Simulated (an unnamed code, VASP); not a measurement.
## One calculation of Sr, two programs

```
Sr
1.0
     3.81528    0.00000    0.00000
    -1.90764    3.55283    0.00000
     0.00000    0.00000    6.71543
Sr
2
Direct
  0.21957 0.66667 0.25000
  0.78043 0.33333 0.75000
```

Change from the starting cell: mode 4 frozen in at -0.467 Å, normal strain along x -0.0700.

Alike in both runs: task single point; functional LDA; k mesh 12 × 12 × 8; occupations gaussian, width 0.15 eV; no spin polarisation.

|  | VASP | unnamed code |
| --- | --- | --- |
| version | VASP 6.6.1 | unnamed code |
| potentials or method | VASP PAW LDA potentials, release 64 (Sr_sv) | scalar-relativistic, plane waves, PAW |
| plane-wave cutoff (eV) | 520 | 420 |
| valence electrons in the cell | 20 | 20 |

|  | VASP | unnamed code | unnamed code less VASP |
| --- | --- | --- | --- |
| gap on the k mesh at the Fermi level (eV) | none | none | - |
| pressure (GPa) | 0.9 | 0.9 | 0.00 |
| traceless stress, the component that is largest in VASP (GPa) | 0.96 | 0.96 | -0.004 |
| rms of the force components (eV/Å) | 0.177 | 0.177 | -0.0004 |

LDA's correlation is that of Perdew and Zunger in VASP and of Perdew and Wang (1992) in the unnamed code. Atom by atom the forces differ by 0.000 eV/Å (rms over components). A gap of «none» marks a metal or a gap that the smearing closes.

Time and hardware:

- unnamed code: 22 s of wall time on 1 thread of an Arm Neoverse V2, started by `dft run input.yaml --threads 1 --pin off --max-ram 2048MiB --backend cpu --events-out ev --progress --plain --runs-dir out`.

Each run was timed once on a shared host, so it is rough. A time includes anything else that the run computed. The unnamed code was a development build.
